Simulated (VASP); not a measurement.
## Zn4Ge4AsP7 (a cell with a defect): single point with PBE

The system is Zn4Ge4AsP7 (a cell with a defect).

```
CELL_PARAMETERS angstrom
5.42413 -0.00004 -0.00002
-0.00004 5.42413 -0.00002
-0.00003 -0.00003 10.70853
ATOMIC_POSITIONS crystal
Zn 0.99216 0.00774 0.99872
Zn 0.00496 0.50035 0.24562
Zn 0.49116 0.00424 0.75219
Zn 0.51191 0.48652 0.49794
Ge 0.98742 0.00111 0.49757
Ge 0.49218 0.99207 0.25120
Ge 0.49059 0.49685 0.00503
Ge 0.00312 0.48442 0.74691
P 0.24020 0.24742 0.12049
P 0.76195 0.75178 0.12677
P 0.75176 0.25121 0.37021
P 0.23792 0.76169 0.37292
P 0.25488 0.74586 0.87190
P 0.75589 0.74866 0.62235
P 0.75763 0.25248 0.87519
As 0.25270 0.25857 0.62832
```

```
Program             : VASP 6.6.1
Task                : single point
Functional          : PBE
Potentials or basis : VASP PAW PBE potentials, release 64 (Zn, Ge_d, P, As)
Cutoff              : 520 eV
k mesh              : 2 × 2 × 2, shifted
Occupations         : fermi-dirac, width 0.05 eV
Spin                : collinear spin
Starting moments    : [0.0, 0.0, 0.22, 0.22, 0.22, 0.0, 0.0, 0.22, 0.0, 0.0, 0.0, 0.0, 0.0, 0.0, 0.0, 0.22] μB
```

| Property | Result |
| --- | --- |
| Largest force | 2.823 eV/Å |
| Net moment | 0.00 μB per cell |
| Valence electrons inside the program's atomic spheres | Zn 10.93, 10.90, 10.89 (each value once); Ge 12.42, 12.37, 12.36, 12.46; P 2.52, 2.49, 2.51, 2.50 (each value once); As 2.90 |

Forces in eV/Å, atoms in the order of the input:
```
Zn   0.312 -0.657 -0.217
Zn   0.032 -0.092  0.366
Zn   1.023 -0.629  0.318
Zn  -0.075  1.027 -0.425
Ge   0.278  0.057 -0.008
Ge   0.428  0.539 -0.471
Ge   0.867  0.448 -0.424
Ge  -1.194  2.162  1.368
P    0.678 -0.307  0.560
P   -1.180 -0.034 -0.329
P   -0.212 -0.228 -0.303
P    0.426 -0.820  0.414
P   -0.490 -0.220  0.337
P   -0.442 -0.115  0.456
P   -0.987  0.116 -0.049
As   0.535 -1.248 -1.594
```

Levels at points of the mesh, in eV from the Fermi level:
Spin up:
```tsv
k point	band 69	band 70	band 71	band 72	band 73	band 74
(0.25, 0.25, 0.25)	-0.72	-0.59	-0.48	0.04	2.06	2.16
```
Spin down:
```
           k point  band 69  band 70  band 71  band 72  band 73  band 74
(0.25, 0.25, 0.25)    -0.72    -0.59    -0.48     0.04     2.06     2.16
```

Wall time 6.7 min on 1 thread of Intel Xeon 8481C, on a shared host, peak memory 0.53 GiB.

Caveat: the k points lie up to 0.58 Å⁻¹ apart; the cell carries a net charge on a neutralising background, which shifts energy and pressure; the cell is charged against a uniform background, so pressure and absolute levels hang on convention.
